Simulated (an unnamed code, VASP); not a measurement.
## One calculation of Na2ICl, two programs

File INCAR:

```
PREC     = Accurate       # precision mode
ENCUT    = 520            # plane-wave cutoff, eV
EDIFF    = 1E-6           # SCF threshold, eV
ISMEAR   = -1             # smearing method
SIGMA    = 0.0184         # smearing width, eV
LREAL    = False          # projectors in reciprocal space
LASPH    = True           # aspherical terms in the spheres
NELM     = 100            # most SCF steps
ALGO     = Normal         # electronic algorithm
ISIF     = 2              # what is computed and relaxed
LWAVE    = False          # write WAVECAR
LCHARG   = False          # write CHGCAR
GGA      = PE             # functional
NBANDS   = 38             # bands
ISYM     = 0
```

File KPOINTS:

```
Automatic mesh
0
Gamma
  3 4 3
```

The input POSCAR:

```
Na2ICl
1.0
    7.2241800000      0.0000000000      0.0000000000
    0.0000000000      4.4303370000      0.0000000000
    0.0000400000      0.0000000000      7.4696030000
Na I Cl
4 2 2
Direct
    0.5330200000      0.0000000000      0.7436300000
    0.9982400000      0.5000000000      0.7563400000
    0.5330200000      0.0000000000      0.2563800000
    0.9982400000      0.5000000000      0.2436600000
    0.1738600000      0.0000000000      0.5000000000
    0.3570000000      0.5000000000      0.0000000000
    0.6809100000      0.5000000000      0.5000000000
    0.8507200000      0.0000000000      0.0000000000
```

Input for the unnamed code:

```yaml
crystal:
  lattice:
    - [7.22418, 0.0, 0.0]
    - [0.0, 4.430337, 0.0]
    - [4.0e-05, 0.0, 7.469603]
  atoms:
    - { symbol: Na, position: [0.53302, 0.0, 0.74363] }
    - { symbol: Na, position: [0.99824, 0.5, 0.75634] }
    - { symbol: Na, position: [0.53302, 0.0, 0.25638] }
    - { symbol: Na, position: [0.99824, 0.5, 0.24366] }
    - { symbol: I, position: [0.17386, 0.0, 0.5] }
    - { symbol: I, position: [0.357, 0.5, 0.0] }
    - { symbol: Cl, position: [0.68091, 0.5, 0.5] }
    - { symbol: Cl, position: [0.85072, 0.0, 0.0] }
  symmetry: { detect: false }
kpoints:
  mp_grid: { grid: [3, 4, 3], shift: [0, 0, 0] }
magnetization:
  spin_polarized: false
scf:
  occupations: { method: fermi_dirac, width: 0.0184 }
  lower_state_search: "off"
hamiltonian:
  pseudopotentials: { kind: paw }
  xc: pbe
basis:
  ecutwfc: 420
output:
  forces: true
  stress: true
  eigenvalues: true
  write_density: true
  write_potential: true
  elf: true
  volumetric_format: npy
```

Alike in both runs: task single point; functional PBE; k mesh 3 × 4 × 3; occupations fermi-dirac, width 0.0184 eV; no spin polarisation.

```csv
,VASP,unnamed code
version,VASP 6.6.1,unnamed code
potentials or method,"VASP PAW PBE potentials, release 64 (Na_pv, I, Cl), cutoff 520 eV",PAW plane waves
valence electrons in the cell,56,84
```

The unnamed code gave:

```
gap on the k mesh at the Fermi level (eV)                     : 3.48
pressure (GPa)                                                : -0.5
traceless stress, the component that is largest in VASP (GPa) : 0.59
rms of the force components (eV/Å)                            : 0.080
```

Question: What did VASP give for the same quantities?

Answer: gap on the k mesh at the Fermi level (eV): 3.47; pressure (GPa): -0.5; traceless stress, the component that is largest in VASP (GPa): 0.59; rms of the force components (eV/Å): 0.080.

Atom by atom the forces differ by 0.001 eV/Å (rms over components). The functional is the same, so the differences come from potentials, cutoffs and numerics. VASP's potentials hold 56 valence electrons a cell and the unnamed code's 84, so a difference there can come from the potentials and not from the codes.

Spin-orbit coupling is off throughout.

Cost of the runs:

|  | unnamed code | VASP |
| --- | --- | --- |
| wall time | 23 s | not given |
| run on | 1 thread | 1 core |
| processor | Arm Neoverse V2 | Intel Xeon Platinum 8488C (Sapphire Rapids) |
| launch command | `dft run input.yaml --threads 1 --pin off --max-ram 2560MiB --backend cpu --events-out ev --progress --plain --runs-dir out` | `mpirun -np 1 vasp_std > vasp.out` |

Each run was timed once on a host shared with other jobs, which can slow it. A run may also have computed things that aren't shown. The unnamed code was a development build.
